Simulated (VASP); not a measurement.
# SbSe5 (P2/m) in VASP: single point with PBE

Aim: the single point of SbSe5 with PBE.

Program: VASP 6.6.1. These are calculated values, not measurements. Logs are shortened: lines on timing, memory, paths and dates and some standing lists are left out, and cuts for length are marked.

**1. The cell of the first run**

It takes space group P2/m (No. 10, monoclinic). Conventional cell: a = 3.902 Å, b = 4.712 Å, c = 8.146 Å, α = 90.00°, β = 96.36°, γ = 90.00°. Sb (site symmetry 2/m) has 12 Se at 3.06 to 3.72 Å and 2 Sb at 3.90 Å within 4.0 Å. Se (site symmetry m) has 4 Se at 2.54 to 2.99 Å within 3.3 Å. Se (site symmetry m) has 5 Se at 2.54 to 3.47 Å and 2 Sb at 3.06 to 3.35 Å within 3.5 Å. Se (site symmetry 2/m) has 10 Se at 2.99 to 3.90 Å and 4 Sb at 3.06 Å within 4.0 Å.

The cell was generated, and may not be a known phase.

**2. Single point, PBE**

Contents of INCAR:

```
  ALGO = Normal
  EDIFF = 1E-6
  ENCUT = 500
  GGA = PE
  GGA_COMPAT = F
  ISIF = 2
  ISMEAR = 0
  LASPH = T
  LCHARG = F
  LREAL = F
  LWAVE = F
  NBANDS = 26
  NELM = 120
  PREC = Accurate
  SIGMA = 0.2
```

Contents of KPOINTS:

```
k-points
0
Gamma
  4 4 2
```

Contents of POSCAR:

```
SbSe5
1.0
    3.9001376599      0.0000000000      0.1099263997
    0.0000000000      4.7115597981      0.0000000000
   -1.1296684778      0.0000000000      8.0668239694
Sb Se
1 5
Direct
    0.0000000000      0.0000000000      0.0000000000
   -0.1277575668      0.5000000000      0.3409503676
    0.6321244238      0.0000000000      0.3132649392
    1.1277575668      0.5000000000      0.6590496324
    0.3678755762      0.0000000000      0.6867350608
    0.5000000000      0.5000000000      0.0000000000
```

Potentials or basis: VASP PAW PBE potentials, release 64 (Sb, Se).

Launch:

```bash
> cat potpaw_PBE.64/Sb/POTCAR potpaw_PBE.64/Se/POTCAR > POTCAR
> mpirun -np 1 vasp_std > vasp.out
```

OUTCAR:

```text
EDIFF = 1E-6
   ENCUT = 500
   GGA = PE
   ISIF = 2
   ISMEAR = 0
   LASPH = T
   LREAL = F
   NELM = 120
   PREC = Accurate

 ion  position               nearest neighbor table
   1  0.000  0.000  0.000-   6 3.06   6 3.06   6 3.06   6 3.06   3 3.06   5 3.06
   2  0.872  0.500  0.341-   3 2.54   3 2.54   4 2.67
   3  0.632  0.000  0.313-   2 2.54   2 2.54   1 3.06
   4  0.128  0.500  0.659-   5 2.54   5 2.54   2 2.67
   5  0.368  0.000  0.687-   4 2.54   4 2.54   1 3.06
   6  0.500  0.500  0.000-   1 3.06   1 3.06   1 3.06   1 3.06

  LATTYP: Found a simple monoclinic cell.
 ALAT       =     3.9016865045
 B/A-ratio  =     1.2075700579
 C/A-ratio  =     2.0876968552
 COS(beta)  =    -0.1107286809

  Lattice vectors:

 A1 = (   3.9001376599,   0.0000000000,   0.1099263997)
 A2 = (   0.0000000000,   4.7115597981,   0.0000000000)
 A3 = (  -1.1296684778,   0.0000000000,   8.0668239694)

Analysis of symmetry for initial positions (statically):
=====================================================================
 Subroutine PRICEL returns:
 Original cell was already a primitive cell.

 Routine SETGRP: Setting up the symmetry group for a
 simple monoclinic supercell.

 Subroutine GETGRP returns: Found  4 space group operations
 (whereof  4 operations were pure point group operations)
 out of a pool of  4 trial point group operations.

The static configuration has the point symmetry C_2h.

Analysis of symmetry for dynamics (positions and initial velocities):
=====================================================================
 Subroutine PRICEL returns:
 Original cell was already a primitive cell.

 Routine SETGRP: Setting up the symmetry group for a
 simple monoclinic supercell.

 Subroutine GETGRP returns: Found  4 space group operations
 (whereof  4 operations were pure point group operations)
 out of a pool of  4 trial point group operations.

The dynamic configuration has the point symmetry C_2h.

 Subroutine INISYM returns: Found  4 space group operations
 (whereof  4 operations are pure point group operations),
 and found     1 'primitive' translations

----------------------------------------------------------------------------------------

                                     Primitive cell

  volume of cell :     148.8189

  direct lattice vectors                    reciprocal lattice vectors
     3.900137660  0.000000000  0.109926400     0.255393161  0.000000000  0.035764956
     0.000000000  4.711559798  0.000000000     0.000000000  0.212243937  0.000000000
    -1.129668478  0.000000000  8.066823969    -0.003480236  0.000000000  0.123477157

  length of vectors
     3.901686505  4.711559798  8.145538645     0.257885244  0.212243937  0.123526193

  position of ions in fractional coordinates (direct lattice)
     0.000000000  0.000000000  0.000000000
     0.872242433  0.500000000  0.340950368
     0.632124424  0.000000000  0.313264939
     0.127757567  0.500000000  0.659049632
     0.367875576  0.000000000  0.686735061
     0.500000000  0.500000000  1.000000000

  ion indices of the primitive-cell ions
   primitive index   ion index
                 1           1
                 2           2
                 3           3
                 4           4
                 5           5
                 6           6

----------------------------------------------------------------------------------------

 KPOINTS: k-points

Automatic generation of k-mesh.
 Grid dimensions read from file:
 generate k-points for:    4    4    2

 Generating k-lattice:

  Cartesian coordinates                     Fractional coordinates (reciprocal lattice)
     0.063848290  0.000000000  0.008941239     0.250000000  0.000000000  0.000000000
     0.000000000  0.053060984  0.000000000     0.000000000  0.250000000  0.000000000
    -0.001740118  0.000000000  0.061738578    -0.000000000  0.000000000  0.500000000

  Length of vectors
     0.064471311  0.053060984  0.061763096

  Shift w.r.t. Gamma in fractional coordinates (k-lattice)
     0.000000000  0.000000000  0.000000000

 Subroutine IBZKPT returns following result:
 ===========================================

 Found     18 irreducible k-points:

 Following reciprocal coordinates:
            Coordinates               Weight
  0.000000  0.000000  0.000000      1.000000
  0.250000  0.000000  0.000000      2.000000
  0.500000  0.000000  0.000000      1.000000
  0.000000  0.250000  0.000000      2.000000
  0.250000  0.250000  0.000000      4.000000
  0.500000  0.250000  0.000000      2.000000
[... 10 lines left out ...]
  0.250000  0.500000  0.500000      2.000000
  0.500000  0.500000  0.500000      1.000000
   k-points           NKPTS =     18   k-points in BZ     NKDIM =     18   number of bands    NBANDS=     26
   number of dos      NEDOS =    301   number of ions     NIONS =      6
   total plane-waves  NPLWV =  60480
   dimension x,y,z NGX =    28 NGY =   36 NGZ =   60
   dimension x,y,z NGXF=    56 NGYF=   72 NGZF=  120
   ions per type =               1   5
   NGX,Y,Z   is equivalent  to a cutoff of  11.93, 12.70, 12.25 a.u.
   NGXF,Y,Z  is equivalent  to a cutoff of  23.86, 25.40, 24.49 a.u.
 SYSTEM =  unknown system
   PREC   = accura    normal or accurate (medium, high low for compatibility)
   ISTART =      0    job   : 0-new  1-cont  2-samecut
   ICHARG =      2    charge: 1-file 2-atom 10-const
   ISPIN  =      1    spin polarized calculation?
   LNONCOLLINEAR =      F non collinear calculations
   LSORBIT =      F    spin-orbit coupling
   LASPH  =      T    aspherical Exc in radial PAW
   ENCUT  =  500.0 eV  36.75 Ry    6.06 a.u.   7.11  8.59 14.85*2*pi/ulx,y,z
   NELM   =    120;   NELMIN=  2; NELMDL= -5     # of ELM steps
   EDIFF  = 0.1E-05   stopping-criterion for ELM
   LREAL  =      F    real-space projection
   EDIFFG = 0.1E-04   stopping-criterion for IOM
   NSW    =      0    number of steps for IOM
   IBRION =     -1    ionic relax: 0-MD 1-quasi-New 2-CG
   NFREE  =      0    steps in history (QN), initial steepest desc. (CG)
   ISIF   =      2    stress and relaxation
   ISYM   =      2    0-nonsym 1-usesym 2-fastsym
   POTIM  = 0.5000    time-step for ionic-motion
   TEBEG  =    0.0;   TEEND  =   0.0 temperature during run
   PSTRESS=    0.0 pullay stress
   NELECT =      35.0000    total number of electrons
   NUPDOWN=      -1.0000    fix difference up-down
   EMIN   =  10.00;   EMAX   =-10.00  energy-range for DOS
   EFERMI =   0.00;   METHOD = LEGACY
   ISMEAR =     0;   SIGMA  =   0.20  broadening in eV -4-tet -1-fermi 0-gaus
   EFERMI_NEDOS =   21; number of points for ismear=-14 and -15
   IALGO  =     38    algorithm
   IMIX   =      4    mixing-type and parameters
     AMIX     =   0.40;   BMIX     =  1.00
     AMIX_MAG =   1.60;   BMIX_MAG =  1.00
  volume/ion in A,a.u.               =      24.80       167.38
  Fermi-wavevector in a.u.,A,eV,Ry     =   1.010520  1.909606 13.893594  1.021150
  Thomas-Fermi vector in A             =   2.143514
   LORBIT       =      0    0 simple, 1 ext, 2 COOP (PROOUT), +10 PAW based schemes
   GGA     = PE    functional components
   LHFCALC =     F    Hartree Fock is set to
   AEXX    =    0.0000 exact exchange contribution
   IVDW    =     0    specifies the selected vdW correction
   LEPSILON=     F    determine dielectric tensor
   LRPA    =     F    only Hartree local field effects (RPA)
 non-spin polarized calculation
 Gauss-broadening in eV      SIGMA  =   0.20
  energy-cutoff  :      500.00
  volume of cell :      148.82
 maximum number of plane-waves:      3804
   NGX = 15   NGY = 17   NGZ = 29

 number of electron      35.0000001 magnetization

 Free energy of the ion-electron system (eV)
  ---------------------------------------------------
  ext. energy  EPLUGINS =         0.00000000
  ---------------------------------------------------
  free energy    TOTEN  =       -20.69884148 eV

  energy without entropy =      -20.65340519  energy(sigma->0) =      -20.67612334

 E-fermi :   4.4497     XC(G=0):  -9.6473

 val. band max:        4.3691503075   @ k =   0.0000   0.0000   0.0000
 cond. band min:       4.5451563718   @ k =   0.2500   0.0000   0.0000
 fundamental gap:      0.1760060643
 Fermi energy:         4.4497125902

 k-point     1 :       0.0000    0.0000    0.0000
  band No.  band energies     occupation
      1     -10.9467      2.00000
      2      -9.9317      2.00000
      3      -8.5508      2.00000
      4      -6.8999      2.00000
      5      -5.8004      2.00000
      6      -3.6953      2.00000
[... 18 lines left out ...]
     25       9.2666      0.00000
     26      10.4467      0.00000

 k-point     2 :       0.2500    0.0000    0.0000
  band No.  band energies     occupation
      1     -10.6842      2.00000
      2      -9.8900      2.00000
      3      -8.2274      2.00000
      4      -6.8323      2.00000
      5      -5.9266      2.00000
      6      -4.2060      2.00000
[... 18 lines left out ...]
     25      11.0346      0.00000
     26      11.4459      0.00000

 k-point     3 :       0.5000    0.0000    0.0000
  band No.  band energies     occupation
      1     -10.2974      2.00000
      2      -9.9409      2.00000
      3      -7.8210      2.00000
      4      -6.7277      2.00000
      5      -6.1067      2.00000
      6      -4.8979      2.00000
[... 18 lines left out ...]
     25      11.8147      0.00000
     26      11.9423      0.00000

 k-point     4 :       0.0000    0.2500    0.0000
  band No.  band energies     occupation
      1     -10.5918      2.00000
      2      -9.5639      2.00000
      3      -8.3449      2.00000
      4      -7.9158      2.00000
      5      -6.8871      2.00000
      6      -4.5033      2.00000
[... 18 lines left out ...]
     25       9.3380      0.00000
     26      10.8609      0.00000
[... 322 lines left out ...]
      1      -9.6365      2.00000
      2      -9.0578      2.00000
      3      -8.9794      2.00000
      4      -8.8082      2.00000
      5      -7.5071      2.00000
      6      -5.0529      2.00000
[... 18 lines left out ...]
     25      10.2445      0.00000
     26      10.3014      0.00000

 k-point    17 :       0.2500    0.5000    0.5000
  band No.  band energies     occupation
      1      -9.5406      2.00000
      2      -8.8692      2.00000
      3      -8.6598      2.00000
      4      -8.6461      2.00000
      5      -7.5457      2.00000
      6      -4.7997      2.00000
[... 18 lines left out ...]
     25      10.9710      0.00000
     26      11.0030      0.00000

 k-point    18 :       0.5000    0.5000    0.5000
  band No.  band energies     occupation
      1      -9.4301      2.00000
      2      -8.6308      2.00000
      3      -8.4991      2.00000
      4      -8.1658      2.00000
      5      -7.7530      2.00000
      6      -4.4631      2.00000
[... 18 lines left out ...]
     25      10.9136      0.00000
     26      11.9093      0.00000

------------------------ aborting loop because EDIFF is reached ----------------------------------------

  FORCE on cell =-STRESS in cart. coord.  units (eV):
  Direction    XX          YY          ZZ          XY          YZ          ZX
  --------------------------------------------------------------------------------------
  -------------------------------------------------------------------------------------
  Total        0.1257991      0.1043370      0.1041818      0.0000000      0.0000000      0.0343727
  in kB        1.3543478      1.1232874      1.1216162      0.0000000      0.0000000      0.3700553
  external PRESSURE =       1.1997505 kB  Pullay stress =       0.0000000 kB

 VOLUME and BASIS-vectors are now :
 -----------------------------------------------------------------------------
  energy-cutoff  :      500.00
  volume of cell :      148.82
      direct lattice vectors                 reciprocal lattice vectors
     3.900137660  0.000000000  0.109926400     0.255393161  0.000000000  0.035764956
     0.000000000  4.711559798  0.000000000     0.000000000  0.212243937  0.000000000
    -1.129668478  0.000000000  8.066823969    -0.003480236  0.000000000  0.123477157

 POSITION                                       TOTAL-FORCE (eV/Angst)
 -----------------------------------------------------------------------------------
      0.00000      0.00000      0.00000         0.000000      0.000000     -0.000000
      3.01670      2.35578      2.84627         0.074628      0.000000      0.076231
      2.11149      0.00000      2.59654         0.014624      0.000000     -0.061640
     -0.24624      2.35578      5.33048        -0.074628     -0.000000     -0.076231
      0.65898      0.00000      5.58021        -0.014624      0.000000      0.061640
      1.95007      2.35578      0.05496         0.000000      0.000000     -0.000000
 -----------------------------------------------------------------------------------
    total drift:                                0.000000      0.000000      0.000000

  FREE ENERGIE OF THE ION-ELECTRON SYSTEM (eV)
  ---------------------------------------------------
  free  energy   TOTEN  =       -20.6988414811 eV

  energy  without entropy=      -20.6534051950  energy(sigma->0) =      -20.67612334
```

Wall time 37 s (1 thread of Intel Xeon 8481C, shared host); peak memory 0.26 GiB.

What came out:

```
Free energy            : -20.6988 eV
Pressure               : 0.1 GPa
Largest force          : 0.107 eV/Å
Band gap on the k mesh : zero (an odd number of electrons rules out a gap without spin polarisation)
```

Forces on the atoms (eV/Å):
```
Sb   0.000  0.000  0.000
Se   0.075  0.000  0.076
Se   0.015  0.000 -0.062
Se  -0.075  0.000 -0.076
Se  -0.015  0.000  0.062
Se   0.000  0.000  0.000
```

Caveat: the k points lie up to 0.41 Å⁻¹ apart, too coarse for converged energies and pressures of a metal; spin-orbit coupling is left out, which moves the levels of the heavy elements; an odd number of electrons without spin polarisation forces a metal; a magnetic or distorted state may lie lower.

The gap in the log of VASP goes by the Fermi energy; the results here count the filled bands.